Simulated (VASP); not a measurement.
# AlNi3 (R-3m) in VASP: single point with PBE

Aim: the single point of AlNi3 with PBE.

All numbers are computed with VASP 6.6.1; they aren't measurements. Logs are shortened: lines on timing, memory, paths and dates and some standing lists are left out, and cuts for length are marked.

## (1) The cell of the first run

Symmetry: R-3m, No. 166, trigonal system. The conventional cell has a = 4.176 Å, b = 4.176 Å, c = 9.060 Å, α = 90.00°, β = 90.00°, γ = 120.00°. Within 3.0 Å of Al (site symmetry -3m) lie 14 Ni at 2.27 to 2.84 Å. Ni (site symmetry 3m) has 4 Al at 2.27 to 2.53 Å and 10 Ni at 2.27 to 2.84 Å within 3.0 Å. Ni (site symmetry -3m) has 8 Ni at 2.27 to 2.53 Å and 6 Al at 2.84 Å within 3.0 Å.

## (2) Single point, PBE

Contents of INCAR:

```
SYSTEM = AlNi3
PREC = Accurate ; ENCUT = 600
EDIFF = 1E-6 ; ISMEAR = 0
SIGMA = 0.15 ; LREAL = .False.
LASPH = .True. ; NELM = 120
ALGO = Normal ; ISIF = 2
LWAVE = .False. ; LCHARG = .False.
GGA = PE ; NBANDS = 24
GGA_COMPAT = .False.
```

Contents of KPOINTS:

```
Automatic mesh
0
Gamma
  14 14 14
  0 0 0
```

Contents of POSCAR:

```
AlNi3
1.0
   -0.2250169896      2.7279618769      2.7279618769
    2.7279618769     -0.2250169896      2.7279618769
    2.7279618769      2.7279618769     -0.2250169896
Al Ni
1 3
Direct
    0.5000000000      0.5000000000      0.5000000000
    0.2500000000      0.2500000000      0.2500000000
    0.0000000000      0.0000000000      0.0000000000
    0.7500000000      0.7500000000      0.7500000000
```

Potentials or basis: VASP PAW PBE potentials, release 64 (Al, Ni).

Run with:

```bash
$ cat potpaw_PBE.64/Al/POTCAR potpaw_PBE.64/Ni/POTCAR > POTCAR
$ mpirun -np 1 vasp_std > vasp.out
```

OUTCAR:

```text
SYSTEM = AlNi3
   PREC = Accurate
   ENCUT = 600
   EDIFF = 1E-6
   ISMEAR = 0
   LREAL = .False.
   LASPH = .True.
   NELM = 120
   ISIF = 2
   GGA = PE

 ion  position               nearest neighbor table
   1  0.500  0.500  0.500-   2 2.27   4 2.27   2 2.53   2 2.53   2 2.53   4 2.53   4 2.53   4 2.53
                             3 2.84   3 2.84   3 2.84   3 2.84   3 2.84   3 2.84
   2  0.250  0.250  0.250-   1 2.27   3 2.27   3 2.53   3 2.53   3 2.53   1 2.53   1 2.53   1 2.53
                             4 2.84   4 2.84   4 2.84   4 2.84   4 2.84   4 2.84
   3  0.000  0.000  0.000-   2 2.27   4 2.27   4 2.53   4 2.53   4 2.53   2 2.53   2 2.53   2 2.53
                             1 2.84   1 2.84   1 2.84   1 2.84   1 2.84   1 2.84
   4  0.750  0.750  0.750-   1 2.27   3 2.27   1 2.53   1 2.53   1 2.53   3 2.53   3 2.53   3 2.53
                             2 2.84   2 2.84   2 2.84   2 2.84   2 2.84   2 2.84

  LATTYP: Found a trigonal (rhomboedric) cell.
 ALAT       =     3.8644772802
 COS(alpha) =     0.4160990780

  Lattice vectors:

 A1 = (  -0.2250169896,   2.7279618769,   2.7279618769)
 A2 = (   2.7279618769,  -0.2250169896,   2.7279618769)
 A3 = (   2.7279618769,   2.7279618769,  -0.2250169896)

Analysis of symmetry for initial positions (statically):
=====================================================================
 Subroutine PRICEL returns:
 Original cell was already a primitive cell.

 Routine SETGRP: Setting up the symmetry group for a
 trigonal (rhombohedral) supercell.

 Subroutine GETGRP returns: Found 12 space group operations
 (whereof 12 operations were pure point group operations)
 out of a pool of 12 trial point group operations.

The static configuration has the point symmetry D_3d.

Analysis of symmetry for dynamics (positions and initial velocities):
=====================================================================
 Subroutine PRICEL returns:
 Original cell was already a primitive cell.

 Routine SETGRP: Setting up the symmetry group for a
 trigonal (rhombohedral) supercell.

 Subroutine GETGRP returns: Found 12 space group operations
 (whereof 12 operations were pure point group operations)
 out of a pool of 12 trial point group operations.

The dynamic configuration has the point symmetry D_3d.

 Subroutine INISYM returns: Found 12 space group operations
 (whereof 12 operations are pure point group operations),
 and found     1 'primitive' translations

----------------------------------------------------------------------------------------

                                     Primitive cell

  volume of cell :      45.6139

  direct lattice vectors                    reciprocal lattice vectors
    -0.225016990  2.727961877  2.727961877    -0.162036916  0.176604180  0.176604180
     2.727961877 -0.225016990  2.727961877     0.176604180 -0.162036916  0.176604180
     2.727961877  2.727961877 -0.225016990     0.176604180  0.176604180 -0.162036916

  length of vectors
     3.864477280  3.864477280  3.864477280     0.297714687  0.297714687  0.297714687

  position of ions in fractional coordinates (direct lattice)
     0.500000000  0.500000000  0.500000000
     0.250000000  0.250000000  0.250000000
     0.000000000  0.000000000  0.000000000
     0.750000000  0.750000000  0.750000000

  ion indices of the primitive-cell ions
   primitive index   ion index
                 1           1
                 2           2
                 3           3
                 4           4

----------------------------------------------------------------------------------------

 KPOINTS: Automatic mesh

Automatic generation of k-mesh.
 Grid dimensions read from file:
 generate k-points for:   14   14   14

 Generating k-lattice:

  Cartesian coordinates                     Fractional coordinates (reciprocal lattice)
    -0.011574065  0.012614584  0.012614584     0.071428571  0.000000000 -0.000000000
     0.012614584 -0.011574065  0.012614584     0.000000000  0.071428571 -0.000000000
     0.012614584  0.012614584 -0.011574065     0.000000000  0.000000000  0.071428571

  Length of vectors
     0.021265335  0.021265335  0.021265335

  Shift w.r.t. Gamma in fractional coordinates (k-lattice)
     0.000000000  0.000000000  0.000000000

 Subroutine IBZKPT returns following result:
 ===========================================

 Found    288 irreducible k-points:

 Following reciprocal coordinates:
            Coordinates               Weight
  0.000000  0.000000  0.000000      1.000000
  0.071429  0.000000  0.000000      6.000000
  0.142857  0.000000  0.000000      6.000000
  0.214286  0.000000  0.000000      6.000000
  0.285714 -0.000000 -0.000000      6.000000
  0.357143 -0.000000 -0.000000      6.000000
[... 16 lines left out ...]
  0.214286  0.142857  0.000000     12.000000
  0.285714  0.142857  0.000000     12.000000
 [... further k-points ...]
   k-points           NKPTS =    288   k-points in BZ     NKDIM =    288   number of bands    NBANDS=     24
   number of dos      NEDOS =    301   number of ions     NIONS =      4
   total plane-waves  NPLWV =  32768
   dimension x,y,z NGX =    32 NGY =   32 NGZ =   32
   dimension x,y,z NGXF=    64 NGYF=   64 NGZF=   64
   ions per type =               1   3
   NGX,Y,Z   is equivalent  to a cutoff of  13.77, 13.77, 13.77 a.u.
   NGXF,Y,Z  is equivalent  to a cutoff of  27.53, 27.53, 27.53 a.u.
 SYSTEM =  AlNi3
   PREC   = accura    normal or accurate (medium, high low for compatibility)
   ISTART =      0    job   : 0-new  1-cont  2-samecut
   ICHARG =      2    charge: 1-file 2-atom 10-const
   ISPIN  =      1    spin polarized calculation?
   LNONCOLLINEAR =      F non collinear calculations
   LSORBIT =      F    spin-orbit coupling
   LASPH  =      T    aspherical Exc in radial PAW
   ENCUT  =  600.0 eV  44.10 Ry    6.64 a.u.   7.72  7.72  7.72*2*pi/ulx,y,z
   NELM   =    120;   NELMIN=  2; NELMDL= -5     # of ELM steps
   EDIFF  = 0.1E-05   stopping-criterion for ELM
   LREAL  =      F    real-space projection
   EDIFFG = 0.1E-04   stopping-criterion for IOM
   NSW    =      0    number of steps for IOM
   IBRION =     -1    ionic relax: 0-MD 1-quasi-New 2-CG
   NFREE  =      0    steps in history (QN), initial steepest desc. (CG)
   ISIF   =      2    stress and relaxation
   ISYM   =      2    0-nonsym 1-usesym 2-fastsym
   POTIM  = 0.5000    time-step for ionic-motion
   TEBEG  =    0.0;   TEEND  =   0.0 temperature during run
   PSTRESS=    0.0 pullay stress
   NELECT =      33.0000    total number of electrons
   NUPDOWN=      -1.0000    fix difference up-down
   EMIN   =  10.00;   EMAX   =-10.00  energy-range for DOS
   EFERMI =   0.00;   METHOD = LEGACY
   ISMEAR =     0;   SIGMA  =   0.15  broadening in eV -4-tet -1-fermi 0-gaus
   EFERMI_NEDOS =   21; number of points for ismear=-14 and -15
   IALGO  =     38    algorithm
   IMIX   =      4    mixing-type and parameters
     AMIX     =   0.40;   BMIX     =  1.00
     AMIX_MAG =   1.60;   BMIX_MAG =  1.00
  volume/ion in A,a.u.               =      11.40        76.95
  Fermi-wavevector in a.u.,A,eV,Ry     =   1.469649  2.777234 29.386786  2.159868
  Thomas-Fermi vector in A             =   2.585001
   LORBIT       =      0    0 simple, 1 ext, 2 COOP (PROOUT), +10 PAW based schemes
   GGA     = PE    functional components
   LHFCALC =     F    Hartree Fock is set to
   AEXX    =    0.0000 exact exchange contribution
   IVDW    =     0    specifies the selected vdW correction
   LEPSILON=     F    determine dielectric tensor
   LRPA    =     F    only Hartree local field effects (RPA)
 non-spin polarized calculation
 Gauss-broadening in eV      SIGMA  =   0.15
  energy-cutoff  :      600.00
  volume of cell :       45.61
 maximum number of plane-waves:      1539
   NGX = 15   NGY = 15   NGZ = 15

 number of electron      32.9999989 magnetization

 Free energy of the ion-electron system (eV)
  ---------------------------------------------------
  ext. energy  EPLUGINS =         0.00000000
  ---------------------------------------------------
  free energy    TOTEN  =       -21.26099283 eV

  energy without entropy =      -21.22872167  energy(sigma->0) =      -21.24485725

 E-fermi :   9.4779     XC(G=0): -12.6089

 val. band max:        9.4757341581   @ k =  -0.3571   0.2143  -0.0000
 cond. band min:       9.4782330677   @ k =  -0.4286   0.4286   0.2143
 fundamental gap:      0.0024989097
 Fermi energy:         9.4779175205

 k-point     1 :       0.0000    0.0000    0.0000
  band No.  band energies     occupation
      1      -0.4684      2.00000
      2       6.0298      2.00000
      3       6.0298      2.00000
      4       6.0652      2.00000
      5       6.0652      2.00000
      6       6.2859      2.00000
[... 16 lines left out ...]
     23      17.5980      0.00000
     24      17.6542      0.00000

 k-point     2 :       0.0714    0.0000    0.0000
  band No.  band energies     occupation
      1      -0.3984      2.00000
      2       5.9538      2.00000
      3       6.0124      2.00000
      4       6.0495      2.00000
      5       6.1690      2.00000
      6       6.3156      2.00000
[... 16 lines left out ...]
     23      17.4622      0.00000
     24      17.7910      0.00000

 k-point     3 :       0.1429    0.0000    0.0000
  band No.  band energies     occupation
      1      -0.1895      2.00000
      2       5.8917      2.00000
      3       5.9012      2.00000
      4       6.0434      2.00000
      5       6.3105      2.00000
      6       6.4018      2.00000
[... 16 lines left out ...]
     23      17.2077      0.00000
     24      17.4780      0.00000
[... 514 lines left out ...]
 k-point    23 :       0.2143    0.1429    0.0000
  band No.  band energies     occupation
      1       0.1894      2.00000
      2       5.4757      2.00000
      3       6.1095      2.00000
      4       6.2537      2.00000
      5       6.3695      2.00000
      6       6.4238      2.00000
[... 16 lines left out ...]
     23      17.0153      0.00000
     24      18.4820      0.00000

 k-point    24 :       0.2857    0.1429    0.0000
  band No.  band energies     occupation
      1       0.5826      2.00000
      2       5.2558      2.00000
      3       5.9395      2.00000
      4       6.3066      2.00000
      5       6.4799      2.00000
      6       6.5762      2.00000
[... 16 lines left out ...]
     23      17.1303      0.00000
     24      18.7330      0.00000

 [... further k-points ...]

------------------------ aborting loop because EDIFF is reached ----------------------------------------

  FORCE on cell =-STRESS in cart. coord.  units (eV):
  Direction    XX          YY          ZZ          XY          YZ          ZX
  --------------------------------------------------------------------------------------
  -------------------------------------------------------------------------------------
  Total        1.0196898      1.0196898      1.0196898      3.9102196      3.9102196      3.9102196
  in kB       35.8163221     35.8163221     35.8163221    137.3453850    137.3453850    137.3453850
  external PRESSURE =      35.8163221 kB  Pullay stress =       0.0000000 kB

 VOLUME and BASIS-vectors are now :
 -----------------------------------------------------------------------------
  energy-cutoff  :      600.00
  volume of cell :       45.61
      direct lattice vectors                 reciprocal lattice vectors
    -0.225016990  2.727961877  2.727961877    -0.162036916  0.176604180  0.176604180
     2.727961877 -0.225016990  2.727961877     0.176604180 -0.162036916  0.176604180
     2.727961877  2.727961877 -0.225016990     0.176604180  0.176604180 -0.162036916

 POSITION                                       TOTAL-FORCE (eV/Angst)
 -----------------------------------------------------------------------------------
      2.61545      2.61545      2.61545         0.000000     -0.000000      0.000000
      1.30773      1.30773      1.30773         0.124321      0.124321      0.124321
      0.00000      0.00000      0.00000         0.000000     -0.000000     -0.000000
      3.92318      3.92318      3.92318        -0.124321     -0.124321     -0.124321
 -----------------------------------------------------------------------------------
    total drift:                               -0.000000     -0.000000      0.000000

  FREE ENERGIE OF THE ION-ELECTRON SYSTEM (eV)
  ---------------------------------------------------
  free  energy   TOTEN  =       -21.2609928321 eV

  energy  without entropy=      -21.2287216680  energy(sigma->0) =      -21.24485725
```

Run time: 4.2 min. Hardware: 1 thread of Oxide Virtual Turin-like, shared host; peak memory 0.4 GiB.

Results:

* Free energy: -21.2610 eV
* Pressure: 3.6 GPa
* Largest force: 0.215 eV/Å
* Band gap on the k mesh: zero (an odd number of electrons rules out a gap without spin polarisation)

Forces in eV/Å, atoms in the order of the input:
```
Al   0.000  0.000  0.000
Ni   0.124  0.124  0.124
Ni   0.000  0.000  0.000
Ni  -0.124 -0.124 -0.124
```

Levels at points of the mesh, in eV from the Fermi level:
| k point | band 13 | band 14 | band 15 | band 16 | band 17 | band 18 | band 19 | band 20 |
| --- | --- | --- | --- | --- | --- | --- | --- | --- |
| (0.00, 0.00, 0.00) | -0.58 | -0.58 | -0.43 | -0.43 | 4.86 | 4.86 | 5.31 | 5.45 |
| (0.50, 0.00, 0.00) | -0.69 | -0.58 | -0.44 | -0.40 | -0.14 | 4.33 | 4.39 | 4.72 |
| (0.50, 0.50, 0.00) | -0.73 | -0.58 | -0.46 | -0.46 | -0.37 | -0.20 | -0.05 | 3.55 |
| (0.50, 0.50, 0.50) | -0.81 | -0.81 | -0.37 | -0.37 | -0.13 | 3.62 | 3.62 | 4.06 |

Caveat: the cell stands under pressure. Spin polarisation is off, so any magnetic state and its effect on volume and gap are missing.
